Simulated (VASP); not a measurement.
# Fe in VASP: further runs

The runs below take Fe through single point, with PBEsol.

Everything below comes from runs of VASP 6.6.1. Logs are shortened: lines on timing, memory, paths and dates and some standing lists are left out, and cuts for length are marked.

### Step 1. The cell of the first run

The cell holds a slab with vacuum, 1 atom: a = 2.415 Å, b = 2.415 Å, c = 7.000 Å, α = 90.00°, β = 90.00°, γ = 109.47°.

### Step 2. Single point, PBEsol, collinear spin, ferromagnetic start

Contents of INCAR:

```
  PREC = Accurate
  ENCUT = 520
  EDIFF = 1E-6
  ISMEAR = -1
  SIGMA = 0.1
  LREAL = False
  LASPH = True
  NELM = 150
  ALGO = Normal
  ISIF = 2
  LWAVE = False
  LCHARG = False
  ISPIN = 2
  MAGMOM = 2.5
  LORBIT = 11
  LMAXMIX = 4
  LDIPOL = True
  IDIPOL = 3
  DIPOL = 0.5 0.5 0.500
  GGA = PS
  NBANDS = 14
```

Contents of KPOINTS:

```
Automatic mesh
0
Gamma
  18 18 1
```

Contents of POSCAR:

```
Fe
1.0
    2.4145914292      0.0000000000      0.0000000000
   -0.8048638097      2.2764986311      0.0000000000
    0.0000000000      0.0000000000      7.0000000000
Fe
1
Direct
    0.0000000000      0.0000000000      0.5000000000
```

Potentials or basis: VASP PAW PBE potentials, release 64 (Fe).

On the command line:

```console
$ cat potpaw_PBE.64/Fe/POTCAR > POTCAR
$ mpirun -np 1 vasp_std > vasp.out
```

OUTCAR:

```text
PREC = Accurate
   ENCUT = 520
   EDIFF = 1E-6
   ISMEAR = -1
   LREAL = False
   LASPH = True
   NELM = 150
   ISIF = 2
   ISPIN = 2
   LORBIT = 11
   GGA = PS

 ion  position               nearest neighbor table
   1  0.000  0.000  0.500-

  LATTYP: Found a base centered orthorhombic cell.
 ALAT       =     2.7881300232
 B/A-ratio  =     1.4142135624
 C/A-ratio  =     2.5106433135

  Lattice vectors:

 A1 = (   2.4145914292,   0.0000000000,   0.0000000000)
 A2 = (  -0.8048638097,   2.2764986311,   0.0000000000)
 A3 = (   0.0000000000,   0.0000000000,   7.0000000000)

Analysis of symmetry for initial positions (statically):
=====================================================================
 Subroutine PRICEL returns:
 Original cell was already a primitive cell.

 Routine SETGRP: Setting up the symmetry group for a
 base centered orthorhombic supercell.

 Subroutine GETGRP returns: Found  8 space group operations
 (whereof  8 operations were pure point group operations)
 out of a pool of  8 trial point group operations.

The static configuration has the point symmetry D_2h.

Analysis of symmetry for dynamics (positions and initial velocities):
=====================================================================
 Subroutine PRICEL returns:
 Original cell was already a primitive cell.

 Routine SETGRP: Setting up the symmetry group for a
 base centered orthorhombic supercell.

 Subroutine GETGRP returns: Found  8 space group operations
 (whereof  8 operations were pure point group operations)
 out of a pool of  8 trial point group operations.

The dynamic configuration has the point symmetry D_2h.

Analysis of structural, dynamic, and magnetic symmetry:
=====================================================================
 Subroutine PRICEL returns:
 Original cell was already a primitive cell.

 Routine SETGRP: Setting up the symmetry group for a
 base centered orthorhombic supercell.

 Subroutine GETGRP returns: Found  8 space group operations
 (whereof  8 operations were pure point group operations)
 out of a pool of  8 trial point group operations.

The overall configuration has the point symmetry D_2h.

 Subroutine INISYM returns: Found  8 space group operations
 (whereof  8 operations are pure point group operations),
 and found     1 'primitive' translations

----------------------------------------------------------------------------------------

                                     Primitive cell

  volume of cell :      38.4777

  direct lattice vectors                    reciprocal lattice vectors
     2.414591429  0.000000000  0.000000000     0.414148741  0.146423692  0.000000000
    -0.804863810  2.276498631  0.000000000     0.000000000  0.439271075  0.000000000
     0.000000000  0.000000000  7.000000000     0.000000000  0.000000000  0.142857143

[... 133 lines left out ...]
 E-fermi :  -1.2674     XC(G=0):  -6.2081

 val. band max:       -1.2827866838   @ k =  -0.3889   0.0556   0.0000
 cond. band min:      -1.2649189451   @ k =   0.1111   0.1111   0.0000
 fundamental gap:      0.0178677387
 Fermi energy:        -1.2673858588

 spin component 1

 k-point     1 :       0.0000    0.0000    0.0000
  band No.  band energies     occupation
      1      -7.1685      1.00000
      2      -4.2789      1.00000
      3      -4.1856      1.00000
      4      -2.5679      1.00000
      5      -2.4988      1.00000
      6      -2.1976      0.99991
      7      -1.0553      0.10705
      8       2.8798      0.00000
      9       9.4295      0.00000
     10      11.1881      0.00000
     11      20.7216      0.00000
     12      23.2430      0.00000
     13      24.0303      0.00000
     14      24.8860      0.00000
[... 379 lines left out ...]
      3      -3.7712      1.00000
      4      -3.5860      1.00000
      5      -2.5870      1.00000
      6      -2.4278      0.99999
      7       0.9904      0.00000
      8       4.0445      0.00000
      9      10.9079      0.00000
     10      12.0414      0.00000
     11      14.1863      0.00000
     12      18.0744      0.00000
     13      20.9623      0.00000
     14      23.3753      0.00000

 [... further k-points ...]

 spin component 2

 k-point     1 :       0.0000    0.0000    0.0000
  band No.  band energies     occupation
      1      -6.4639      1.00000
      2      -2.1830      0.99989
      3      -1.6708      0.98260
      4      -0.6508      0.00209
      5       0.2993      0.00000
      6       0.3446      0.00000
      7       0.5750      0.00000
      8       3.2544      0.00000
      9       9.6385      0.00000
     10      11.7183      0.00000
     11      21.0048      0.00000
     12      24.2890      0.00000
     13      24.3103      0.00000
     14      25.5536      0.00000
[... 379 lines left out ...]
      3      -1.5058      0.91561
      4      -1.0789      0.13189
      5       0.1111      0.00000
      6       0.3945      0.00000
      7       2.0394      0.00000
      8       4.3379      0.00000
      9      11.1903      0.00000
     10      12.5605      0.00000
     11      14.9452      0.00000
     12      18.5037      0.00000
     13      21.1399      0.00000
     14      24.1590      0.00000

 [... further k-points ...]

------------------------ aborting loop because EDIFF is reached ----------------------------------------

 vacuum level on the upper side and lower side of the slab       (xc-potential included)        -1.068        -1.068

  FORCE on cell =-STRESS in cart. coord.  units (eV):
  Direction    XX          YY          ZZ          XY          YZ          ZX
  --------------------------------------------------------------------------------------
  -------------------------------------------------------------------------------------
  Total       -1.4639654     -1.8452218     -0.0628943     -0.5391780      0.0000000      0.0000000
  in kB      -60.9582242    -76.8334040     -2.6188622    -22.4508946      0.0000000      0.0000000
  external PRESSURE =     -46.8034968 kB  Pullay stress =       0.0000000 kB

 VOLUME and BASIS-vectors are now :
 -----------------------------------------------------------------------------
  energy-cutoff  :      520.00
  volume of cell :       38.48
      direct lattice vectors                 reciprocal lattice vectors
     2.414591429  0.000000000  0.000000000     0.414148741  0.146423692  0.000000000
    -0.804863810  2.276498631  0.000000000     0.000000000  0.439271075  0.000000000
     0.000000000  0.000000000  7.000000000     0.000000000  0.000000000  0.142857143

 POSITION                                       TOTAL-FORCE (eV/Angst)
 -----------------------------------------------------------------------------------
      0.00000      0.00000      3.50000         0.000000      0.000000      0.000000
 -----------------------------------------------------------------------------------
    total drift:                               -0.000000      0.000000      0.000000

  FREE ENERGIE OF THE ION-ELECTRON SYSTEM (eV)
  ---------------------------------------------------
  free  energy   TOTEN  =        -7.0378899981 eV

  energy  without entropy=       -6.9940915762  energy(sigma->0) =       -7.01599079

 vacuum level on the upper side and lower side of the slab         2.380         2.380

 total charge

# of ion       s       p       d       tot
------------------------------------------
    1        0.485   0.298   6.175   6.957

 magnetization (x)

# of ion       s       p       d       tot
------------------------------------------
    1        0.021   0.005   2.743   2.769
```

OSZICAR:

```text
N       E                     dE             d eps       ncg     rms          rms(c)
DAV:   1     0.293766479868E+02    0.29377E+02   -0.31461E+03  5104   0.482E+02
DAV:   2    -0.621852032836E+01   -0.35595E+02   -0.33069E+02  5402   0.109E+02
DAV:   3    -0.763073847343E+01   -0.14122E+01   -0.13975E+01  6560   0.261E+01
DAV:   4    -0.764050452059E+01   -0.97660E-02   -0.97646E-02  5690   0.227E+00
DAV:   5    -0.764061655401E+01   -0.11203E-03   -0.11203E-03  6494   0.229E-01    0.902E+00
DAV:   6    -0.765269080079E+01   -0.12074E-01   -0.17795E+01  6302   0.397E+01    0.104E+01
DAV:   7    -0.706712297297E+01    0.58557E+00   -0.24918E+00  5722   0.148E+01    0.331E+00
DAV:   8    -0.701641064239E+01    0.50712E-01   -0.22387E-01  5890   0.321E+00    0.162E+00
DAV:   9    -0.703393818704E+01   -0.17528E-01   -0.82616E-02  5366   0.939E-01    0.678E-01
DAV:  10    -0.703636205501E+01   -0.24239E-02   -0.25263E-02  5300   0.119E+00    0.173E-01
DAV:  11    -0.703669463569E+01   -0.33258E-03   -0.88827E-04  5306   0.250E-01    0.766E-02
DAV:  12    -0.703713651282E+01   -0.44188E-03   -0.17125E-04  5288   0.103E-01    0.510E-02
DAV:  13    -0.703765777345E+01   -0.52126E-03   -0.13723E-04  5270   0.708E-02    0.539E-02
DAV:  14    -0.703783816951E+01   -0.18040E-03   -0.13238E-04  5252   0.625E-02    0.140E-02
DAV:  15    -0.703787761219E+01   -0.39443E-04   -0.34988E-05  5192   0.303E-02    0.800E-03
DAV:  16    -0.703788824510E+01   -0.10633E-04   -0.53232E-06  5378   0.146E-02    0.497E-03
DAV:  17    -0.703788954042E+01   -0.12953E-05   -0.11025E-06  5438   0.576E-03    0.189E-03
DAV:  18    -0.703788999813E+01   -0.45771E-06   -0.33528E-07  5402   0.355E-03
   1 F= -.70378900E+01 E0= -.70159908E+01  d E =-.437984E-01  mag=     2.8466
```

stdout:

```text
POSCAR found type information on POSCAR Fe
 POSCAR found :  1 types and       1 ions
 scaLAPACK will be used
 -----------------------------------------------------------------------------
|                                                                             |
|                                                                             |
|     You enforced a specific xc type in the INCAR file but a different       |
|     I HOPE YOU KNOW WHAT YOU ARE DOING!                                     |
|                                                                             |
 -----------------------------------------------------------------------------

 LDA part: xc-table for (Slater+PW92), standard interpolation
 POSCAR, INCAR and KPOINTS ok, starting setup
 FFT: planning ... GRIDC
 FFT: planning ... GRID_SOFT
 FFT: planning ... GRID
 WAVECAR not read
 entering main loop
```

Wall time 56 s (1 thread of AMD EPYC 9R45 (Zen 5), shared host); peak memory 0.17 GiB.

What came out:

* Free energy: -7.0379 eV
* Net moment: 2.85 μB per cell
* Site moments: Fe +2.77 μB
* Valence electrons inside the program's atomic spheres: Fe 6.96

Levels at points of the mesh, in eV from the Fermi level:
Spin up:
```csv
k point,band 1,band 2,band 3,band 4,band 5,band 6,band 7,band 8,band 9,band 10
"(0.00, 0.00, 0.00)",-5.90,-3.01,-2.92,-1.30,-1.23,-0.93,0.21,4.15,10.70,12.46
"(0.50, 0.00, 0.00)",-3.97,-3.30,-1.96,-1.17,-0.52,1.42,5.51,7.15,9.91,10.73
"(0.50, 0.50, 0.00)",-4.21,-3.10,-2.03,-1.69,0.32,3.63,8.34,9.77,12.08,13.09
```
Spin down:
| k point | band 1 | band 2 | band 3 | band 4 | band 5 | band 6 |
| --- | --- | --- | --- | --- | --- | --- |
| (0.00, 0.00, 0.00) | -5.20 | -0.92 | -0.40 | 0.62 | 1.57 | 1.61 |
| (0.50, 0.00, 0.00) | -2.12 | -1.07 | 1.14 | 1.63 | 1.77 | 2.26 |
| (0.50, 0.50, 0.00) | -2.21 | -0.85 | 0.72 | 1.55 | 2.84 | 4.08 |

Caveat: the PAW data sets were made with another functional, which shifts forces and pressure a little.

[end of part 1 of 2]
